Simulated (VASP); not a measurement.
# Zn2CdO3 (P-3m1) in VASP: single point with PBE

Aim: the single point of Zn2CdO3 with PBE.

Everything below comes from runs of VASP 6.6.1. Logs are shortened: lines on timing, memory, paths and dates and some standing lists are left out, and cuts for length are marked.

## Step 1: The cell of the first run

It takes space group P-3m1 (No. 164, trigonal). The conventional cell has a = 3.154 Å, b = 3.154 Å, c = 7.817 Å, α = 90.00°, β = 90.00°, γ = 120.00°. Zn (site symmetry 3m) has 6 O at 2.18 to 2.19 Å within 2.9 Å. Cd (site symmetry -3m) has 6 O at 2.36 Å and 6 Cd at 3.15 Å and 6 Zn at 3.24 Å within 3.3 Å. O (site symmetry 3m) has 3 Zn at 2.18 Å and 3 Cd at 2.36 Å within 2.9 Å. Within 2.9 Å of O (site symmetry -3m) lie 6 Zn at 2.19 Å.

## Step 2: Single point, PBE

File POSCAR:

```
Zn2CdO3
1.0
    3.1540018767      0.0000000000      0.0000000000
   -1.5770009384      2.7314457488      0.0000000000
    0.0000000000      0.0000000000      7.8170583224
Zn Cd O
2 1 3
Direct
    0.3333333333      0.6666666667      0.3435473956
    0.6666666667      0.3333333333      0.6564526044
    0.0000000000      0.0000000000      0.0000000000
    0.3333333333      0.6666666667      0.8088098293
    0.6666666667      0.3333333333      0.1911901707
    0.0000000000      0.0000000000      0.5000000000
```

File INCAR.step1:

```
SYSTEM = Zn2CdO3
ALGO     = Normal         ! electronic algorithm
EDIFF    = 1E-6           ! SCF threshold, eV
ENCUT    = 520            ! plane-wave cutoff, eV
GGA      = PE             ! functional
GGA_COMPAT= .FALSE.      
ISIF     = 2              ! what is computed and relaxed
ISMEAR   = 0              ! smearing method
LASPH    = .TRUE.         ! aspherical terms in the spheres
LCHARG   = .TRUE.         ! write CHGCAR
LORBIT   = 11             ! projections on sites
LREAL    = .FALSE.        ! projectors in reciprocal space
LWAVE    = .FALSE.        ! write WAVECAR
NBANDS   = 36             ! bands
NEDOS    = 2001           ! points of the DOS
NELM     = 120            ! most SCF steps
PREC     = Accurate       ! precision mode
SIGMA    = 0.01           ! smearing width, eV
```

File KPOINTS.step1:

```
k-points
0
G
  12 12 6
  0 0 0
```

File INCAR.step2:

```
SYSTEM = Zn2CdO3
ALGO     = Normal         ! electronic algorithm
EDIFF    = 1E-6           ! SCF threshold, eV
ENCUT    = 520            ! plane-wave cutoff, eV
GGA      = PE             ! functional
GGA_COMPAT= .FALSE.      
ICHARG   = 11             ! starting density
ISIF     = 2              ! what is computed and relaxed
ISMEAR   = -5             ! smearing method
LASPH    = .TRUE.         ! aspherical terms in the spheres
LCHARG   = .FALSE.        ! write CHGCAR
LORBIT   = 11             ! projections on sites
LREAL    = .FALSE.        ! projectors in reciprocal space
LWAVE    = .FALSE.        ! write WAVECAR
NBANDS   = 36             ! bands
NEDOS    = 2001           ! points of the DOS
NELM     = 120            ! most SCF steps
PREC     = Accurate       ! precision mode
SIGMA    = 0.01           ! smearing width, eV
```

File KPOINTS.step2:

```
k-points
0
G
  18 18 9
  0 0 0
```

Potentials or basis: VASP PAW PBE potentials, release 64 (Zn, Cd, O).

Started as:

```sh
> cat potpaw_PBE.64/Zn/POTCAR potpaw_PBE.64/Cd/POTCAR potpaw_PBE.64/O/POTCAR > POTCAR
> cp INCAR.step1 INCAR
> cp KPOINTS.step1 KPOINTS
> mpirun -np 1 vasp_std > vasp.out
> cp INCAR.step2 INCAR
> cp KPOINTS.step2 KPOINTS
> mpirun -np 1 vasp_std > vasp.out
```

OUTCAR:

```text
SYSTEM = Zn2CdO3
   EDIFF = 1E-6
   ENCUT = 520
   GGA = PE
   ICHARG = 11
   ISIF = 2
   ISMEAR = -5
   LASPH = .TRUE.
   LORBIT = 11
   LREAL = .FALSE.
   NELM = 120
   PREC = Accurate

 ion  position               nearest neighbor table
   1  0.333  0.667  0.344-   5 2.18   5 2.18   5 2.18   6 2.19   6 2.19   6 2.19   3 3.24   3 3.24
                             3 3.24
   2  0.667  0.333  0.656-   4 2.18   4 2.18   4 2.18   6 2.19   6 2.19   6 2.19   3 3.24   3 3.24
                             3 3.24
   3  0.000  0.000  0.000-   4 2.36   5 2.36   5 2.36   4 2.36   5 2.36   4 2.36   1 3.24   2 3.24
                             1 3.24   2 3.24   2 3.24   1 3.24
   4  0.333  0.667  0.809-   2 2.18   2 2.18   2 2.18   3 2.36   3 2.36   3 2.36
   5  0.667  0.333  0.191-   1 2.18   1 2.18   1 2.18   3 2.36   3 2.36   3 2.36
   6  0.000  0.000  0.500-   1 2.19   2 2.19   2 2.19   1 2.19   2 2.19   1 2.19

  LATTYP: Found a hexagonal cell.
 ALAT       =     3.1540018767
 C/A-ratio  =     2.4784570929

  Lattice vectors:

 A1 = (   3.1540018767,   0.0000000000,   0.0000000000)
 A2 = (  -1.5770009384,   2.7314457488,   0.0000000000)
 A3 = (   0.0000000000,   0.0000000000,   7.8170583224)

Analysis of symmetry for initial positions (statically):
=====================================================================
 Subroutine PRICEL returns:
 Original cell was already a primitive cell.

 Routine SETGRP: Setting up the symmetry group for a
 hexagonal supercell.

 Subroutine GETGRP returns: Found 12 space group operations
 (whereof 12 operations were pure point group operations)
 out of a pool of 24 trial point group operations.

The static configuration has the point symmetry D_3d.

Analysis of symmetry for dynamics (positions and initial velocities):
=====================================================================
 Subroutine PRICEL returns:
 Original cell was already a primitive cell.

 Routine SETGRP: Setting up the symmetry group for a
 hexagonal supercell.

 Subroutine GETGRP returns: Found 12 space group operations
 (whereof 12 operations were pure point group operations)
 out of a pool of 24 trial point group operations.

The dynamic configuration has the point symmetry D_3d.

 Subroutine INISYM returns: Found 12 space group operations
 (whereof 12 operations are pure point group operations),
 and found     1 'primitive' translations

----------------------------------------------------------------------------------------

                                     Primitive cell

  volume of cell :      67.3438

  direct lattice vectors                    reciprocal lattice vectors
[... 113 lines left out ...]
   EFERMI_NEDOS =   21; number of points for ismear=-14 and -15
   IALGO  =     38    algorithm
   IMIX   =      4    mixing-type and parameters
     AMIX     =   0.40;   BMIX     =  1.00
     AMIX_MAG =   1.60;   BMIX_MAG =  1.00
  volume/ion in A,a.u.               =      11.22        75.74
  Fermi-wavevector in a.u.,A,eV,Ry     =   1.520921  2.874125 31.473026  2.313202
  Thomas-Fermi vector in A             =   2.629707
   LORBIT       =     11    0 simple, 1 ext, 2 COOP (PROOUT), +10 PAW based schemes
   GGA     = PE    functional components
   LHFCALC =     F    Hartree Fock is set to
   AEXX    =    0.0000 exact exchange contribution
   IVDW    =     0    specifies the selected vdW correction
   LEPSILON=     F    determine dielectric tensor
   LRPA    =     F    only Hartree local field effects (RPA)
 non-spin polarized calculation
 Fermi weights with tetrahedron method with Bloechl corrections
  energy-cutoff  :      520.00
  volume of cell :       67.34
 maximum number of plane-waves:      1834

 number of electron      53.9999954 magnetization

 Free energy of the ion-electron system (eV)
  ---------------------------------------------------
  ext. energy  EPLUGINS =         0.00000000
  ---------------------------------------------------
  free energy    TOTEN  =       -24.80108561 eV

  energy without entropy =      -24.80108561  energy(sigma->0) =      -24.80108561

 E-fermi :   2.1528     XC(G=0): -11.8857

 val. band max:        2.1466446915   @ k =   0.4444   0.0000   0.4444
 cond. band min:       2.2576123226   @ k =   0.0000   0.0000   0.0000
 fundamental gap:      0.1109676310
 Fermi energy:         2.1528484788

 k-point     1 :       0.0000    0.0000    0.0000
  band No.  band energies     occupation
      1     -15.6884      2.00000
      2     -15.0368      2.00000
      3     -14.7530      2.00000
      4      -5.4579      2.00000
      5      -5.1146      2.00000
      6      -5.1146      2.00000
[... 925 lines left out ...]
     35      12.9352      0.00000
     36      13.2699      0.00000

 [... further k-points ...]

------------------------ aborting loop because EDIFF is reached ----------------------------------------

  FORCE on cell =-STRESS in cart. coord.  units (eV):
  Direction    XX          YY          ZZ          XY          YZ          ZX
  --------------------------------------------------------------------------------------
  -------------------------------------------------------------------------------------
  Total        0.4319484      0.4319484      0.4529485     -0.0000000      0.0000000      0.0000000
  in kB       10.2764847     10.2764847     10.7760976     -0.0000000      0.0000000      0.0000000
  external PRESSURE =      10.4430223 kB  Pullay stress =       0.0000000 kB

 VOLUME and BASIS-vectors are now :
 -----------------------------------------------------------------------------
  energy-cutoff  :      520.00
  volume of cell :       67.34
      direct lattice vectors                 reciprocal lattice vectors
     3.154001877  0.000000000  0.000000000     0.317057516  0.183053242  0.000000000
    -1.577000938  2.731445749  0.000000000     0.000000000  0.366106484  0.000000000
     0.000000000  0.000000000  7.817058322     0.000000000  0.000000000  0.127925360

 POSITION                                       TOTAL-FORCE (eV/Angst)
 -----------------------------------------------------------------------------------
     -0.00000      1.82096      2.68553         0.000000      0.000000      0.009315
      1.57700      0.91048      5.13153         0.000000     -0.000000     -0.009315
      0.00000      0.00000      0.00000        -0.000000      0.000000      0.000000
     -0.00000      1.82096      6.32251         0.000000      0.000000     -0.047277
      1.57700      0.91048      1.49454        -0.000000      0.000000      0.047277
      0.00000      0.00000      3.90853        -0.000000      0.000000      0.000000
 -----------------------------------------------------------------------------------
    total drift:                               -0.000000      0.000000      0.000000

  FREE ENERGIE OF THE ION-ELECTRON SYSTEM (eV)
  ---------------------------------------------------
  free  energy   TOTEN  =       -24.8010856125 eV

  energy  without entropy=      -24.8010856125  energy(sigma->0) =      -24.80108561

 total charge

# of ion       s       p       d       tot
------------------------------------------
    1        0.392   0.353   9.886  10.631
    2        0.392   0.353   9.886  10.631
    3        0.341   0.266   9.653  10.260
    4        1.570   3.379   0.000   4.949
    5        1.570   3.379   0.000   4.949
    6        1.564   3.391   0.000   4.955
--------------------------------------------------
tot          5.829  11.121  29.426  46.376
```

OUTCAR.step1:

```text
SYSTEM = Zn2CdO3
   EDIFF = 1E-6
   ENCUT = 520
   GGA = PE
   ISIF = 2
   ISMEAR = 0
   LASPH = .TRUE.
   LORBIT = 11
   LREAL = .FALSE.
   NELM = 120
[... 1181 lines left out ...]
  ---------------------------------------------------
  free  energy   TOTEN  =       -24.8002344136 eV

  energy  without entropy=      -24.8002344136  energy(sigma->0) =      -24.80023441

 total charge

# of ion       s       p       d       tot
------------------------------------------
    1        0.392   0.353   9.886  10.631
    2        0.392   0.353   9.886  10.631
    3        0.341   0.266   9.653  10.260
    4        1.570   3.379   0.000   4.949
    5        1.570   3.379   0.000   4.949
    6        1.564   3.391   0.000   4.955
--------------------------------------------------
tot          5.829  11.121  29.426  46.376
```

Wall time 8.5 min (1 thread of Oxide Virtual Turin-like, shared host); peak memory 0.62 GiB.

Results:

| Property | Result |
| --- | --- |
| Valence electrons inside the program's atomic spheres | Zn 10.63; Cd 10.26; O 4.95, 4.96 (each value once) |
